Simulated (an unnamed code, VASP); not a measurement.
**One calculation of Zr3SiO, two programs**

```xyz
5
Lattice="4.9265 0.0000 0.0000 0.0000 4.9265 0.0000 0.0000 0.0000 4.9265" Properties=species:S:1:pos:R:3 pbc="T T T"
Zr    2.4632    0.0000    0.0000
Zr    0.0000    2.4632    0.0000
Zr    0.0000    0.0000    2.4632
Si    0.0000    0.0000    0.0000
O     2.4632    2.4632    2.4632
```

Change from the starting cell: species swapped into the LaNiO3 type (Pm-3m, No. 221).

Alike in both runs: task relaxation of cell and atoms; functional PBE; k mesh 8 × 8 × 8; occupations gaussian, width 0.1 eV; no spin polarisation.

|  | VASP | unnamed code |
| --- | --- | --- |
| version | VASP 6.6.1 | unnamed code |
| potentials or method | VASP PAW PBE potentials, release 64 (Zr_sv, Si, O), cutoff 600 eV | scalar-relativistic, plane waves, PAW |
| valence electrons in the cell | 46 | 46 |

VASP gave:

```
gap on the k mesh at the Fermi level, each at its own relaxed structure (eV) : none
relaxed volume (Å³/atom)                                                     : 23.86
relaxed cell length with the largest relative difference (Å)                 : 4.923
```

Problem. Estimate the unnamed code's values.

Solution. gap on the k mesh at the Fermi level, each at its own relaxed structure (eV): none; relaxed volume (Å³/atom): 23.88; relaxed cell length with the largest relative difference (Å): 4.924.

A gap of «none» marks a metal or a gap that the smearing closes.

How long it took:

- unnamed code: 25 s of wall time on 1 thread of an Arm Neoverse V1, started by `dft run input.yaml --threads 1 --pin off --max-ram 2560MiB --backend cpu --events-out ev --progress --plain --runs-dir out`.

Each time is that of a single run on a shared host, so it is rough. The unnamed code's time covers its whole relaxation, of 3 steps. The unnamed code was a development build. These times show the scale of the cost.
